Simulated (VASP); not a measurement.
Here is a VASP 6.6.1 calculation.

The input INCAR:

```
SYSTEM = PtSe2
  PREC = Accurate
  ENCUT = 500
  EDIFF = 1E-6
  ISMEAR = 0
  SIGMA = 0.05
  LREAL = .FALSE.
  LASPH = .TRUE.
  NELM = 120
  ALGO = Normal
  ISIF = 2
  LWAVE = .FALSE.
  LCHARG = .FALSE.
  GGA = PE
  IVDW = 13
  NBANDS = 18
  GGA_COMPAT = .FALSE.
```

File KPOINTS:

```
regular mesh
0
G
  8 8 6
  0 0 0
```

POSCAR

```
PtSe2
1.0
    3.7816395942      0.0000000001      0.0000000000
   -1.8908197972      3.2749959565      0.0000000000
    0.0000000000      0.0000000000      4.8789664267
Pt Se
1 2
Direct
    0.0000000000      0.0000000000      0.0000000000
    0.3333333333      0.6666666667      0.2626943447
    0.6666666667      0.3333333333      0.7373056553
```

Potentials or basis: VASP PAW PBE potentials, release 64 (Pt, Se).

Command:

```console
$ cat potpaw_PBE.64/Pt/POTCAR potpaw_PBE.64/Se/POTCAR > POTCAR
$ mpirun -np 1 vasp_std > vasp.out
```

Q: Predict the pressure.

A: -1.1 GPa.

Q: Predict the dispersion energy per atom.

A: -0.505 eV.

Q: Predict the band gap on the k mesh.

A: Zero (bands 11 and 12 overlap by 0.73 eV).

Forces in eV/Å, atoms in the order of the input:
```
Pt   0.000  0.000  0.000
Se   0.000  0.000  0.005
Se   0.000  0.000 -0.005
```

Caveat: spin-orbit coupling is left out, which moves the levels of the heavy elements.

Time and hardware: the PBE+D4 single point behind this (3 atoms in its input) took 36 s of wall time on one MPI rank of Intel Xeon 8481C. The host was shared with other jobs.
